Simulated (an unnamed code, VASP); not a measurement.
Two plane-wave programs on Yb

```xyz
1
Lattice="0.0000 3.0477 2.0715 3.0477 0.0000 2.0715 3.0477 3.0477 0.0000" Properties=species:S:1:pos:R:3 pbc="T T T"
Yb    0.0000    0.0000    0.0000
```

Alike in both runs: task single point; functional PBE; k mesh 16 × 16 × 16; occupations gaussian, width 0.15 eV; no spin polarisation.

|  | VASP | unnamed code |
| --- | --- | --- |
| version | VASP 6.6.1 | unnamed code |
| potentials or method | VASP PAW PBE potentials, release 64 (Yb) | scalar-relativistic, plane waves, PAW |
| plane-wave cutoff (eV) | 520 | 420 |
| valence electrons in the cell | 24 | 24 |

VASP gave:

* gap on the k mesh at the Fermi level (eV): none
* pressure (GPa): -1.9
* traceless stress, the component that is largest in VASP (GPa): 0.22

Question: Estimate the unnamed code's values.

Answer: gap on the k mesh at the Fermi level (eV): none; pressure (GPa): -1.7; traceless stress, the component that is largest in VASP (GPa): 0.21.

A gap of «none» marks a metal or a gap that the smearing closes. The functional is the same, so the differences come from potentials, cutoffs and numerics.

Spin-orbit coupling is off throughout.

Cost of the runs:

|  | VASP | unnamed code |
| --- | --- | --- |
| wall time | not given | 8.8 s |
| run on | 1 core | 2 threads |
| processor | Intel Xeon 8259CL | Arm Neoverse V1 |
| launch command | `mpirun -np 1 vasp_std > vasp.out` | `dft run input.yaml --threads 2 --pin off --max-ram 5120MiB --backend cpu --events-out ev --progress --plain --runs-dir out` |

Each time is that of a single run on a host shared with other jobs, which can slow it. A run may also have computed things that aren't shown. The unnamed code was a development build.
